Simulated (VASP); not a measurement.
# Ba4Ti4HO11 (a cell with a defect) in VASP: electric field gradients with r2SCAN

Aim: the electric field gradients of Ba4Ti4HO11 (a cell with a defect) with r2SCAN.

Everything below comes from runs of VASP 6.6.1. Logs are shortened: lines on timing, memory, paths and dates and some standing lists are left out, and cuts for length are marked.

### Step 1. The cell of the first run

The cell holds a defect, 20 atoms: a = 6.939 Å, b = 6.939 Å, c = 6.939 Å, α = 109.47°, β = 109.47°, γ = 109.47°.

### Step 2. Electric field gradients, r2SCAN, collinear spin

Contents of POSCAR:

```
Ba4Ti4HO11
1.0
   -4.0060000000      4.0060000000      4.0060000000
    4.0060000000     -4.0060000000      4.0060000000
    4.0060000000      4.0060000000     -4.0060000000
Ba Ti H O
4 4 1 11
Direct
    0.4979103972      0.4989551986      0.4989551986
    0.0000000000      0.0010448014      0.4989551986
    0.0000000000      0.4989551986      0.0010448014
    0.5020896028      0.0010448014      0.0010448014
    0.0000000000     -0.0117898376     -0.0117898376
    0.5000000000      0.5000000000      0.0000000000
    0.5000000000      0.0000000000      0.5000000000
    0.0000000000      0.5117898376      0.5117898376
    0.0000000000      0.2500000000      0.2500000000
    0.5000000000      0.7500000000      0.2500000000
    0.5000000000      0.2500000000      0.7500000000
    0.0000000000      0.7500000000      0.7500000000
    0.2468363463      0.0043055795      0.2511419258
    0.7531636537      0.4956944205      0.2488580742
    0.7531636537      0.0043055795      0.7574692332
    0.2468363463      0.4956944205      0.7425307668
    0.2468363463      0.2511419258      0.0043055795
    0.7531636537      0.7574692332      0.0043055795
    0.7531636537      0.2488580742      0.4956944205
    0.2468363463      0.7425307668      0.4956944205
```

Contents of INCAR.step1:

```
ALGO     = Normal         # electronic algorithm
EDIFF    = 1E-5           # SCF threshold, eV
ENCUT    = 580            # plane-wave cutoff, eV
GGA      = PE             # functional
GGA_COMPAT= False        
ISMEAR   = -1             # smearing method
ISPIN    = 2              # spin polarisation
KPAR     = 4            
LASPH    = True           # aspherical terms in the spheres
LCHARG   = False          # write CHGCAR
LMAXMIX  = 4              # l up to which the mixer works
LREAL    = False          # projectors in reciprocal space
LWAVE    = True           # write WAVECAR
MAGMOM   = 0 0 0 0 0 0 0 0 1 0 0 0 0 0 0 0 0 0 0 0 # initial moments
NBANDS   = 98             # bands
NELM     = 200            # most SCF steps
PREC     = Accurate       # precision mode
SIGMA    = 0.01           # smearing width, eV
```

Contents of INCAR.step2:

```
ALGO     = Normal         # electronic algorithm
EDIFF    = 1E-7           # SCF threshold, eV
ENCUT    = 580            # plane-wave cutoff, eV
GGA_COMPAT= False        
ISIF     = 2              # what is computed and relaxed
ISMEAR   = -1             # smearing method
ISPIN    = 2              # spin polarisation
ISTART   = 1            
KPAR     = 4            
LASPH    = True           # aspherical terms in the spheres
LCHARG   = False          # write CHGCAR
LEFG     = True         
LMAXMIX  = 4              # l up to which the mixer works
LMIXTAU  = True         
LORBIT   = 11             # projections on sites
LREAL    = False          # projectors in reciprocal space
LWAVE    = False          # write WAVECAR
MAGMOM   = 0 0 0 0 0 0 0 0 1 0 0 0 0 0 0 0 0 0 0 0 # initial moments
METAGGA  = R2SCAN         # meta-GGA
NBANDS   = 98             # bands
NELM     = 200            # most SCF steps
PREC     = Accurate       # precision mode
SIGMA    = 0.01           # smearing width, eV
```

Contents of KPOINTS:

```
k-points
0
Gamma
  3 3 3
```

Potentials or basis: VASP PAW PBE potentials, release 64 (Ba_sv, Ti_sv, H, O).

Launch:

```console
$ cat potpaw_PBE.64/Ba_sv/POTCAR potpaw_PBE.64/Ti_sv/POTCAR potpaw_PBE.64/H/POTCAR potpaw_PBE.64/O/POTCAR > POTCAR
$ cp INCAR.step1 INCAR
$ mpirun -np 4 vasp_std > vasp.out
$ cp INCAR.step2 INCAR
$ mpirun -np 4 vasp_std > vasp.out
```

OUTCAR:

```text
EDIFF = 1E-7
   ENCUT = 580
   ISIF = 2
   ISMEAR = -1
   ISPIN = 2
   ISTART = 1
   LASPH = True
   LORBIT = 11
   LREAL = False
   METAGGA = R2SCAN
   NELM = 200
   PREC = Accurate

 ion  position               nearest neighbor table
   1  0.498  0.499  0.499-  13 2.80  16 2.80  20 2.80  17 2.80  10 2.83  11 2.83  12 2.84  14 2.86
                            19 2.86  15 2.86  18 2.86   8 3.43   5 3.43   6 3.47   7 3.47   6 3.47
   2  0.000  0.001  0.499-  13 2.80  16 2.80  18 2.80  19 2.80  11 2.83  10 2.83  12 2.84  14 2.86
                            15 2.86  17 2.86  20 2.86   5 3.43   8 3.43   6 3.47   7 3.47   7 3.47
   3  0.000  0.499  0.001-  14 2.80  15 2.80  17 2.80  20 2.80  10 2.83  11 2.83  12 2.84  16 2.86
                            13 2.86  19 2.86  18 2.86   5 3.43   8 3.43   7 3.47   6 3.47   7 3.47
   4  0.502  0.001  0.001-  14 2.80  15 2.80  18 2.80  19 2.80  10 2.83  11 2.83  12 2.84  17 2.86
                            16 2.86  13 2.86  20 2.86   5 3.43   8 3.43   7 3.47   7 3.47   6 3.47
   5  0.000  0.988  0.988-  12 1.91  17 1.98  15 1.98  13 1.98  18 1.98   4 3.43   3 3.43   2 3.43
                             1 3.43   3 3.52   4 3.52   2 3.52   1 3.52
   6  0.500  0.500  0.000-  10 2.00  11 2.00  14 2.03  16 2.03  17 2.03  18 2.03   2 3.47   1 3.47
                             3 3.47   4 3.47   2 3.47   1 3.47   3 3.47   4 3.47
   7  0.500  0.000  0.500-  10 2.00  11 2.00  13 2.03  15 2.03  19 2.03  20 2.03   3 3.47   2 3.47
                             4 3.47   4 3.47   1 3.47   1 3.47   2 3.47   3 3.47
   8  0.000  0.512  0.512-  12 1.91  19 1.98  16 1.98  14 1.98  20 1.98   1 3.43   4 3.43   2 3.43
                             3 3.43   3 3.52   2 3.52   4 3.52   1 3.52
   9  0.000  0.250  0.250-
  10  0.500  0.750  0.250-   6 2.00   7 2.00   1 2.83   4 2.83   2 2.83   3 2.83
  11  0.500  0.250  0.750-   6 2.00   7 2.00   1 2.83   4 2.83   3 2.83   2 2.83
  12  0.000  0.750  0.750-   5 1.91   8 1.91   3 2.84   4 2.84   2 2.84   1 2.84
  13  0.247  0.004  0.251-   5 1.98   7 2.03   1 2.80   2 2.80   4 2.86   3 2.86
  14  0.753  0.496  0.249-   8 1.98   6 2.03   3 2.80   4 2.80   2 2.86   1 2.86
  15  0.753  0.004  0.757-   5 1.98   7 2.03   3 2.80   4 2.80   2 2.86   1 2.86
  16  0.247  0.496  0.743-   8 1.98   6 2.03   1 2.80   2 2.80   4 2.86   3 2.86
  17  0.247  0.251  0.004-   5 1.98   6 2.03   1 2.80   3 2.80   4 2.86   2 2.86
  18  0.753  0.757  0.004-   5 1.98   6 2.03   4 2.80   2 2.80   3 2.86   1 2.86
  19  0.753  0.249  0.496-   8 1.98   7 2.03   2 2.80   4 2.80   1 2.86   3 2.86
  20  0.247  0.743  0.496-   8 1.98   7 2.03   1 2.80   3 2.80   2 2.86   4 2.86

  LATTYP: Found a body centered cubic cell.
 ALAT       =     8.0120000000

  Lattice vectors:

 A1 = (  -4.0060000000,   4.0060000000,   4.0060000000)
 A2 = (   4.0060000000,  -4.0060000000,   4.0060000000)
[... 1350 lines left out ...]
      2.00300     -1.99463      1.99463         0.000000     -0.022230      0.022230
     -2.00300      2.01137      2.01137         0.000000     -0.022230     -0.022230
      7.91754      0.00000      0.00000        -0.002496     -0.000000     -0.000000
      0.00000      0.00000      4.00600         0.000000     -0.000000     -0.000000
[... 12 lines left out ...]
     -0.03450      4.00600      2.02835         0.061233     -0.000000      0.007936
      3.97150      0.00000      1.97765         0.061233     -0.000000     -0.007936
 -----------------------------------------------------------------------------------
    total drift:                                0.000000      0.000000     -0.000000

  FREE ENERGIE OF THE ION-ELECTRON SYSTEM (eV)
  ---------------------------------------------------
  free  energy   TOTEN  =      -290.0037997916 eV

  energy  without entropy=     -290.0021736887  energy(sigma->0) =     -290.00298674

 Electric field gradients (V/A^2)
---------------------------------------------------------------------
 ion       V_xx      V_yy      V_zz      V_xy      V_xz      V_yz
---------------------------------------------------------------------
   1     -34.000    17.000    17.000     0.000     0.000    43.245
   2     -34.001    17.000    17.000    -0.001    -0.001   -43.246
   3     -34.001    17.000    17.000    -0.001    -0.001   -43.246
   4     -34.000    17.000    17.000     0.000     0.000    43.245
   5      48.538   -24.269   -24.269    -0.000    -0.000    -0.001
   6     -14.390     7.195     7.195    -0.001    -0.001    -0.001
[... 12 lines left out ...]
  19      -1.872   -20.352    22.225    -0.000    -6.491     0.000
  20      -1.872   -20.352    22.225    -0.000     6.493    -0.000
---------------------------------------------------------------------

 Electric field gradients after diagonalization (V/A^2)
 (convention: |V_zz| > |V_xx| > |V_yy|)
----------------------------------------------------------------------
 ion       V_xx      V_yy      V_zz     asymmetry (V_yy - V_xx)/ V_zz
----------------------------------------------------------------------
   1     -34.000   -26.245    60.245       0.129
   2     -34.001   -26.246    60.246       0.129
   3     -34.001   -26.246    60.246       0.129
   4     -34.000   -26.245    60.245       0.129
   5     -24.269   -24.268    48.538       0.000
   6       7.196     7.194   -14.390       0.000
[... 12 lines left out ...]
  19     -20.352    -3.510    23.862       0.706
  20     -20.352    -3.511    23.863       0.706
----------------------------------------------------------------------

           NMR quadrupolar parameters

 Cq : quadrupolar parameter    Cq=e*Q*V_zz/h
 eta: asymmetry parameters     (V_yy - V_xx)/ V_zz
 Q  : nuclear electric quadrupole moment in mb (millibarn)
----------------------------------------------------------------------
 ion       Cq(MHz)       eta       Q (mb)
----------------------------------------------------------------------
   1       0.146       0.129       1.000
   2       0.146       0.129       1.000
   3       0.146       0.129       1.000
   4       0.146       0.129       1.000
   5       0.117       0.000       1.000
   6      -0.035       0.000       1.000
[... 12 lines left out ...]
  19       0.058       0.706       1.000
  20       0.058       0.706       1.000
----------------------------------------------------------------------

 total charge

# of ion       s       p       d       tot
------------------------------------------
    1        2.018   5.665   0.307   7.990
    2        2.018   5.665   0.307   7.990
    3        2.018   5.665   0.307   7.990
    4        2.018   5.665   0.307   7.990
    5        2.206   6.261   1.734  10.201
    6        2.194   6.246   1.663  10.104
[... 12 lines left out ...]
   19        1.564   3.498   0.000   5.061
   20        1.564   3.498   0.000   5.061
--------------------------------------------------
tot         34.642  86.183   8.021 128.846

 magnetization (x)

# of ion       s       p       d       tot
------------------------------------------
    1        0.000  -0.000   0.001   0.001
    2        0.000  -0.000   0.001   0.001
    3        0.000  -0.000   0.001   0.001
    4        0.000  -0.000   0.001   0.001
    5        0.001   0.001   0.089   0.091
    6        0.001   0.001   0.071   0.073
[... 12 lines left out ...]
   19       -0.000  -0.005   0.000  -0.005
   20       -0.000  -0.005   0.000  -0.005
--------------------------------------------------
tot          0.001  -0.043   0.325   0.283
```

Wall time 12 min (4 MPI ranks of AMD EPYC 7R13 (Zen 3), shared host); peak memory 0.85 GiB.

Results:

- Free energy: -290.0038 eV
- Pressure: 1.3 GPa
- Largest force: 0.062 eV/Å
- Net moment: 0.33 μB per cell
- Site moments: Ba +0.00; Ti +0.09, +0.07 (each value once); H -0.00; O -0.00, -0.01 (each value once) μB
- Largest electric field gradient by atom: Ba +60.2; Ti +48.5, -14.4 (each value once); H +4.2; O +21.3, +25.0, +23.9 (each value once) V/Å²
- Valence electrons inside the program's atomic spheres: Ba 7.99; Ti 10.20, 10.10 (each value once); H 0.57; O 5.06, 5.10 (each value once)

Forces on the atoms (eV/Å):
```
Ba   0.000  0.022  0.022
Ba   0.000  0.022 -0.022
Ba   0.000 -0.022  0.022
Ba   0.000 -0.022 -0.022
Ti  -0.002  0.000  0.000
Ti   0.000  0.000  0.000
Ti   0.000  0.000  0.000
Ti   0.002  0.000  0.000
H    0.000  0.000  0.000
O    0.000  0.000  0.000
O    0.000  0.000  0.000
O    0.000  0.000  0.000
O   -0.061 -0.008  0.000
O    0.061  0.008  0.000
O   -0.061  0.008  0.000
O    0.061 -0.008  0.000
O   -0.061  0.000 -0.008
O   -0.061  0.000  0.008
O    0.061  0.000  0.008
O    0.061  0.000 -0.008
```

Electric field gradients, principal values (V/Å²):
```
atom    least   middle  greatest (by size)
1 Ba  -26.245  -34.000              60.245
2 Ba  -26.246  -34.001              60.246
3 Ba  -26.246  -34.001              60.246
4 Ba  -26.245  -34.000              60.245
5 Ti  -24.268  -24.269              48.538
6 Ti    7.194    7.196             -14.390
7 Ti    7.194    7.196             -14.390
8 Ti  -24.268  -24.269              48.538
 9 H   -2.115   -2.117               4.232
10 O   -5.143  -16.122              21.265
11 O   -5.143  -16.122              21.265
12 O  -12.515  -12.524              25.039
13 O   -3.510  -20.352              23.862
14 O   -3.510  -20.352              23.862
15 O   -3.511  -20.352              23.863
16 O   -3.511  -20.352              23.863
17 O   -3.510  -20.352              23.862
18 O   -3.511  -20.352              23.863
19 O   -3.510  -20.352              23.862
20 O   -3.511  -20.352              23.863
```

Caveat: the k points lie up to 0.37 Å⁻¹ apart; without QUAD_EFG the Cq values of the log hold for a quadrupole moment of 1 mb, not for the nuclei; the PAW data sets were made with another functional, which shifts forces and pressure a little.
